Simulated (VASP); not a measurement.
# LiAl47O71 (a cell with a defect) in VASP: single point with PBEsol

Aim: the single point of LiAl47O71 (a cell with a defect) with PBEsol.

All numbers are computed with VASP 6.6.1; they aren't measurements. Logs are shortened: lines on timing, memory, paths and dates and some standing lists are left out, and cuts for length are marked.

### 1 The cell of the first run

The cell holds a defect, 119 atoms: a = 9.548 Å, b = 9.548 Å, c = 13.014 Å, α = 90.00°, β = 90.00°, γ = 120.00°.

### 2 Single point, PBEsol

Input file INCAR:

```
ALGO = Normal
EDIFF = 1E-6
ENCUT = 650
GGA = PS
GGA_COMPAT = False
ISIF = 2
ISMEAR = -1
LASPH = True
LCHARG = False
LREAL = Auto
LWAVE = False
NBANDS = 350
NELM = 120
PREC = Accurate
SIGMA = 0.05
```

Input file KPOINTS:

```
k-points
0
Gamma
  1 1 1
```

Input file POSCAR:

```
LiAl47O71
1.0
    9.5478620000      0.0000000000      0.0000000000
   -4.7739310000      8.2686910000      0.0000000000
    0.0000000000      0.0000000000     13.0135760000
Al O Li
47 71 1
Direct
    0.3344360000      0.1693540000      0.1871370000
    0.3339160000      0.6679000000      0.1865400000
    0.8339220000      0.1682030000      0.1894270000
    0.8333380000      0.6679140000      0.1911720000
    0.1662830000      0.3328330000      0.0205070000
    0.1787890000      0.8482830000      0.0286400000
[... 111 lines left out ...]
    0.6660270000      0.9859260000      0.9172730000
    0.4994550000      0.5006740000      0.3650390000
```

Potentials or basis: VASP PAW PBE potentials, release 64 (Al, O, Li_sv).

Started as:

```
$ cat potpaw_PBE.64/Al/POTCAR potpaw_PBE.64/O/POTCAR potpaw_PBE.64/Li_sv/POTCAR > POTCAR
$ mpirun -np 1 vasp_gam > vasp.out
```

OUTCAR:

```text
EDIFF = 1E-6
   ENCUT = 650
   GGA = PS
   ISIF = 2
   ISMEAR = -1
   LASPH = True
   LREAL = Auto
   NELM = 120
   PREC = Accurate

 ion  position               nearest neighbor table
   1  0.334  0.169  0.187-  60 1.78  58 1.86  48 1.86  52 1.96  87 2.00  64 2.03  40 2.66  23 2.76
                            22 2.81  20 2.82  11 3.18   9 3.19  10 3.23   6 3.36
   2  0.334  0.668  0.187-  59 1.78  61 1.85  49 1.85  53 1.98  88 2.00  65 2.10  41 2.67  23 2.75
                            22 2.81  21 2.82   9 3.18  12 3.19  10 3.22
   3  0.834  0.168  0.189-  56 1.84  62 1.85  50 1.85  89 2.01  66 2.01  54 2.02  42 2.68  22 2.78
                            20 2.79  21 2.79   9 3.28  11 3.29  12 3.30
   4  0.833  0.668  0.191-  51 1.77  57 1.83  63 1.83  90 2.05  67 2.05  55 2.09  43 2.59  21 2.81
                            23 2.81  20 2.82  12 3.16  11 3.16  10 3.20
   5  0.166  0.333  0.021-  53 1.84  64 1.85  89 1.85 115 2.00 103 2.00  80 2.00  44 2.69  41 2.78
                            40 2.78  42 2.79  20 3.21  21 3.23  23 3.29
   6  0.179  0.848  0.029-  52 1.76  65 1.81  90 1.84 116 1.94 104 1.98  40 2.73  41 2.84  45 2.90
                            43 3.12  22 3.13  20 3.17  21 3.28   1 3.36
   7  0.665  0.333  0.020-  87 1.84  66 1.84  55 1.86  81 1.98 117 2.00 105 2.02  46 2.68  40 2.77
                            43 2.77  42 2.81  22 3.22  21 3.22  23 3.33
   8  0.659  0.836  0.021-  88 1.83  54 1.86  67 1.86 118 1.95  82 1.99 106 2.05  43 2.66  47 2.69
                            42 2.78  41 2.78  22 3.16  20 3.27  23 3.32
   9  0.178  0.341  0.315-  60 1.80  99 1.88  49 1.89  56 1.93  72 1.99  76 2.04  13 2.62 119 2.74
[... 13 lines left out ...]
  16  0.669  0.832  0.517-  75 1.86  70 1.88  92 1.88  98 1.89 102 1.97  79 1.99  12 2.61  39 2.75
                            38 2.81  37 2.82  27 3.21  24 3.22  26 3.24
  17  0.999  0.002  0.352- 102 1.84  72 1.85  77 1.87  56 1.97  63 1.98  48 2.02  20 2.65  10 2.82
                            12 2.84   9 2.84  38 3.19  39 3.22  36 3.23
  18  0.999  0.498  0.352-  76 1.84 101 1.85  73 1.87  49 1.97  62 1.97  57 2.01  21 2.65  10 2.82
                             9 2.82  11 2.84  38 3.20  37 3.22  39 3.23
  19  0.503  0.002  0.353-  74 1.84  79 1.85 100 1.87  50 1.97  58 1.98  61 2.02  22 2.62  10 2.82
                            12 2.83  11 2.83  38 3.19  36 3.20  37 3.23
  20  0.999  0.002  0.149-  64 1.86  54 1.86  90 1.94  63 1.95  56 1.95  48 1.96  17 2.65   3 2.79
                             4 2.82   1 2.82   6 3.17   5 3.21   8 3.27
  21  0.998  0.500  0.148-  65 1.87  89 1.87  55 1.89  49 1.95  62 1.95  57 1.96  18 2.65   3 2.79
                             4 2.81   2 2.82   7 3.22   5 3.23   6 3.28
  22  0.503  0.003  0.152-  88 1.86  66 1.87  52 1.87  50 1.93  58 1.93  61 1.95  19 2.62   3 2.78
                             2 2.81   1 2.81   6 3.13   8 3.16   7 3.22
  23  0.497  0.500  0.161-  60 1.85  59 1.87  51 1.88  67 1.92  87 1.94  53 1.96 119 2.65   2 2.75
                             1 2.76   4 2.81   5 3.29   9 3.32   8 3.32   7 3.33  12 3.34  11 3.35
  24  0.002  0.002  0.646-  98 1.83  93 1.84  68 1.84 111 1.96 109 1.99  84 2.11  28 2.69  34 2.77
                            32 2.80  35 2.82  16 3.22  14 3.22  13 3.24
  25  0.998  0.499  0.642-  69 1.81  94 1.82  97 1.82 110 2.03  83 2.06 112 2.07  29 2.60  35 2.80
                            33 2.83  34 2.84  13 3.20  14 3.21  15 3.21
  26  0.502  1.000  0.646-  91 1.84  70 1.84  96 1.85 107 1.97  86 2.00 113 2.01  30 2.68  34 2.77
                            32 2.81  33 2.81  15 3.22  14 3.23  16 3.24
  27  0.501  0.501  0.645-  92 1.84  71 1.85  95 1.85 114 2.00  85 2.00 108 2.01  31 2.67  32 2.78
                            35 2.79  33 2.79  16 3.21  15 3.22  13 3.23
[... 398 lines left out ...]
   GGA     = PS    functional components
   LHFCALC =     F    Hartree Fock is set to
   AEXX    =    0.0000 exact exchange contribution
   IVDW    =     0    specifies the selected vdW correction
   LEPSILON=     F    determine dielectric tensor
   LRPA    =     F    only Hartree local field effects (RPA)
 non-spin polarized calculation
  energy-cutoff  :      650.00
  volume of cell :     1027.40
 maximum number of plane-waves:     19336
 NGX is ok and might be reduce to    80

 number of electron     569.9999992 magnetization

 Free energy of the ion-electron system (eV)
  ---------------------------------------------------
  ext. energy  EPLUGINS =         0.00000000
  ---------------------------------------------------
  free energy    TOTEN  =      -927.35376585 eV

  energy without entropy =     -927.35376585  energy(sigma->0) =     -927.35376585

 E-fermi :   7.5524     XC(G=0): -11.8179

 val. band max:        6.3171057657   @ k =   0.0000   0.0000   0.0000
 cond. band min:       9.1403193702   @ k =   0.0000   0.0000   0.0000
 fundamental gap:      2.8232136045
 Fermi energy:         7.5524116807

 k-point     1 :       0.0000    0.0000    0.0000
  band No.  band energies     occupation
      1     -34.3575      2.00000
      2     -13.4590      2.00000
      3     -12.9708      2.00000
      4     -12.7653      2.00000
      5     -12.6324      2.00000
      6     -12.5398      2.00000
[... 289 lines left out ...]
    296      14.7265      0.00000
    297      14.7463      0.00000
 [bands above 297 left out]

------------------------ aborting loop because EDIFF is reached ----------------------------------------

  FORCE on cell =-STRESS in cart. coord.  units (eV):
  Direction    XX          YY          ZZ          XY          YZ          ZX
  --------------------------------------------------------------------------------------
  -------------------------------------------------------------------------------------
  Total        8.4565146      8.3121111      3.4257428      0.0881208      2.0669237     -2.6415430
  in kB       13.1874989     12.9623091      5.3422694      0.1374198      3.2232610     -4.1193503
  external PRESSURE =      10.4973591 kB  Pullay stress =       0.0000000 kB

 VOLUME and BASIS-vectors are now :
 -----------------------------------------------------------------------------
  energy-cutoff  :      650.00
  volume of cell :     1027.40
      direct lattice vectors                 reciprocal lattice vectors
     9.547862000  0.000000000  0.000000000     0.104735489  0.060469063  0.000000000
    -4.773931000  8.268691000  0.000000000     0.000000000  0.120938127  0.000000000
     0.000000000  0.000000000 13.013576000     0.000000000  0.000000000  0.076842829

 POSITION                                       TOTAL-FORCE (eV/Angst)
 -----------------------------------------------------------------------------------
      2.38466      1.40034      2.43532         0.005886     -0.001491     -0.004315
     -0.00032      5.52266      2.42755        -0.012201     -0.003282     -0.005738
      7.15918      1.39082      2.46512        -0.008118     -0.013577     -0.009116
      4.76802      5.52277      2.48783        -0.008389      0.010534     -0.008025
     -0.00127      2.75209      0.26687         0.009537     -0.002549      0.002368
     -2.34259      7.01419      0.37271         0.000812      0.018509      0.015770
[... 111 lines left out ...]
      1.65239      8.15232     11.93700         0.004893     -0.004892      0.003397
      2.37854      4.13992      4.75046        -0.009833      0.010616     -0.012716
 -----------------------------------------------------------------------------------
    total drift:                               -0.042966     -0.047990      0.023983

  FREE ENERGIE OF THE ION-ELECTRON SYSTEM (eV)
  ---------------------------------------------------
  free  energy   TOTEN  =      -927.3537658534 eV

  energy  without entropy=     -927.3537658533  energy(sigma->0) =     -927.35376585
```

OSZICAR:

```text
N       E                     dE             d eps       ncg     rms          rms(c)
DAV:   1     0.653889275545E+04    0.65389E+04   -0.38428E+05   700   0.198E+03
DAV:   2    -0.337994298994E+03   -0.68769E+04   -0.65983E+04   954   0.435E+02
DAV:   3    -0.100108869402E+04   -0.66309E+03   -0.65869E+03   824   0.142E+02
[... 11 lines left out ...]
DAV:  15    -0.927353779461E+03    0.34219E-04   -0.50173E-04   824   0.477E-02    0.311E-02
DAV:  16    -0.927353775217E+03    0.42438E-05   -0.15222E-04   800   0.228E-02    0.237E-02
DAV:  17    -0.927353764526E+03    0.10691E-04   -0.25941E-05   848   0.204E-02    0.680E-03
DAV:  18    -0.927353766003E+03   -0.14765E-05   -0.23510E-05   776   0.922E-03    0.606E-03
DAV:  19    -0.927353765853E+03    0.14963E-06   -0.76523E-07   440   0.180E-03
   1 F= -.92735377E+03 E0= -.92735377E+03  d E =-.940365E-10
```

Run time: 34 min. Hardware: 1 thread of Intel Xeon 8259CL, shared host; peak memory 1.3 GiB.

What came out:

```
Free energy            : -927.3538 eV
Pressure               : 1.0 GPa
Largest force          : 0.036 eV/Å
Band gap on the k mesh : 2.82 eV
```

Forces in eV/Å, atoms in the order of the input:
```
Al   0.006 -0.001 -0.004
Al  -0.012 -0.003 -0.006
Al  -0.008 -0.014 -0.009
Al  -0.008  0.011 -0.008
Al   0.010 -0.003  0.002
Al   0.001  0.019  0.016
Al  -0.012 -0.017 -0.009
Al  -0.014  0.009 -0.004
Al  -0.001 -0.016 -0.012
Al   0.008  0.004  0.003
Al   0.025 -0.011 -0.007
Al  -0.010  0.013 -0.009
Al  -0.002 -0.011  0.005
Al   0.001  0.003  0.002
Al   0.006  0.005  0.007
Al  -0.015  0.007  0.010
Al   0.012 -0.004 -0.005
Al  -0.001  0.009  0.002
Al  -0.013  0.004 -0.003
Al   0.009  0.003 -0.010
Al   0.015 -0.006  0.003
Al   0.002  0.008 -0.002
Al   0.001  0.002 -0.002
Al  -0.009  0.002  0.011
Al   0.006 -0.014 -0.006
Al  -0.003  0.000  0.020
Al  -0.002 -0.011  0.009
Al  -0.019  0.015  0.008
Al   0.012 -0.023  0.015
Al  -0.003  0.008  0.014
Al  -0.004 -0.012  0.018
Al   0.008 -0.006  0.002
Al   0.011  0.001  0.006
Al   0.005  0.001  0.005
Al  -0.005  0.001  0.003
Al  -0.002 -0.012  0.001
Al   0.002  0.011  0.000
Al   0.005 -0.004  0.001
Al   0.011 -0.006 -0.003
Al   0.007  0.012 -0.012
Al   0.006 -0.013 -0.011
Al  -0.004 -0.013  0.003
Al  -0.020 -0.009  0.001
Al   0.009 -0.002 -0.001
Al  -0.001  0.009 -0.009
Al  -0.014 -0.008  0.015
Al  -0.009  0.005 -0.001
O    0.002 -0.005 -0.007
O    0.004  0.000 -0.002
O    0.012 -0.011  0.006
O    0.008 -0.013 -0.017
O    0.013  0.011  0.018
O    0.011  0.000  0.010
O    0.010 -0.001  0.002
O    0.017  0.006 -0.014
O    0.007  0.011  0.012
O    0.000  0.004  0.002
O    0.000  0.005  0.007
O    0.015  0.011 -0.002
O   -0.014  0.007 -0.011
O   -0.002 -0.002 -0.004
O   -0.015  0.006  0.004
O   -0.001  0.003  0.000
O   -0.012 -0.009  0.000
O   -0.019 -0.008 -0.002
O   -0.001 -0.003  0.009
O   -0.013 -0.006  0.033
O    0.005 -0.005 -0.001
O    0.005 -0.002  0.004
O    0.006 -0.007 -0.005
O    0.008 -0.005  0.003
O    0.000 -0.011 -0.003
O    0.013 -0.014 -0.004
O   -0.011  0.003 -0.008
O    0.010  0.015 -0.008
O    0.002  0.007 -0.002
O   -0.014 -0.003  0.000
O    0.007 -0.018  0.004
O   -0.004  0.004  0.004
O   -0.007  0.002  0.001
O   -0.001 -0.001  0.000
O    0.002 -0.005 -0.002
O    0.005 -0.013 -0.025
O    0.003 -0.016  0.006
O    0.000 -0.002 -0.008
O   -0.001 -0.015 -0.004
O   -0.005  0.011  0.013
O   -0.011 -0.001  0.002
O   -0.004  0.010  0.003
O    0.007 -0.003 -0.008
O    0.004  0.008 -0.007
O    0.004  0.007 -0.005
O    0.003  0.012 -0.011
O    0.006  0.005 -0.005
O   -0.009  0.003  0.001
O   -0.008  0.001  0.003
O   -0.011  0.004  0.000
O   -0.007  0.002  0.005
O   -0.021 -0.004 -0.002
O    0.000  0.009  0.000
O    0.007  0.003 -0.001
O    0.004 -0.007 -0.007
O   -0.005 -0.001 -0.005
O   -0.014 -0.009 -0.002
O    0.005  0.008 -0.001
O    0.022  0.011 -0.006
O    0.006  0.014 -0.015
O   -0.007  0.005 -0.002
O   -0.005  0.003 -0.004
O   -0.003  0.016  0.009
O    0.002 -0.008 -0.004
O   -0.009  0.008  0.011
O    0.005  0.003 -0.003
O    0.009  0.004 -0.003
O    0.001  0.025  0.007
O   -0.001 -0.015  0.001
O    0.007  0.011  0.003
O    0.005 -0.005  0.003
Li  -0.010  0.011 -0.013
```

Caveat: the k points lie up to 0.76 Å⁻¹ apart; the PAW data sets were made with another functional, which shifts forces and pressure a little.
